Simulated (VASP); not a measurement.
A run of VASP 6.6.1 is set up as follows.

File INCAR:

```
SYSTEM = As3Se2
PREC = Accurate
ENCUT = 500
EDIFF = 1E-6
ISMEAR = 0
SIGMA = 0.1
LREAL = .FALSE.
LASPH = .TRUE.
NELM = 120
ALGO = Normal
ISIF = 2
LWAVE = .FALSE.
LCHARG = .TRUE.
GGA = PE
LELF = .TRUE.
LVHAR = .TRUE.
NBANDS = 22
GGA_COMPAT = .FALSE.
```

The input KPOINTS:

```
Automatic mesh
0
G
  6 6 6
  0 0 0
```

The input POSCAR:

```
As3Se2
1.0
    1.9346641429      1.1169788637      8.9681496715
   -1.9346641429      1.1169788637      8.9681496715
    0.0000000000     -2.2339577273      8.9681496715
As Se
3 2
Direct
    0.0000000000      0.0000000000      0.0000000000
    0.2095000000      0.2095000000      0.2095000000
    0.7905000000      0.7905000000      0.7905000000
    0.4000000000      0.4000000000      0.4000000000
    0.6000000000      0.6000000000      0.6000000000
```

Potentials or basis: VASP PAW PBE potentials, release 64 (As, Se).

Run with:

```console
$ cat potpaw_PBE.64/As/POTCAR potpaw_PBE.64/Se/POTCAR > POTCAR
$ mpirun -np 1 vasp_std > vasp.out
```

Question: Predict the pressure.

Answer: -2.6 GPa.

Question: Estimate the largest force.

Answer: 1.178 eV/Å.

Forces on the atoms (eV/Å):
```
As   0.000  0.000  0.000
As   0.000  0.000 -1.178
As   0.000  0.000  1.178
Se   0.000  0.000 -0.389
Se   0.000  0.000  0.389
```

Caveat: an odd number of electrons without spin polarisation forces a metal; a magnetic or distorted state may lie lower.

Timing: the PBE single point behind this (5 atoms in its input) took 5.3 min on one MPI rank of Intel Xeon (Emerald Rapids). The host was shared, so the time is rough.
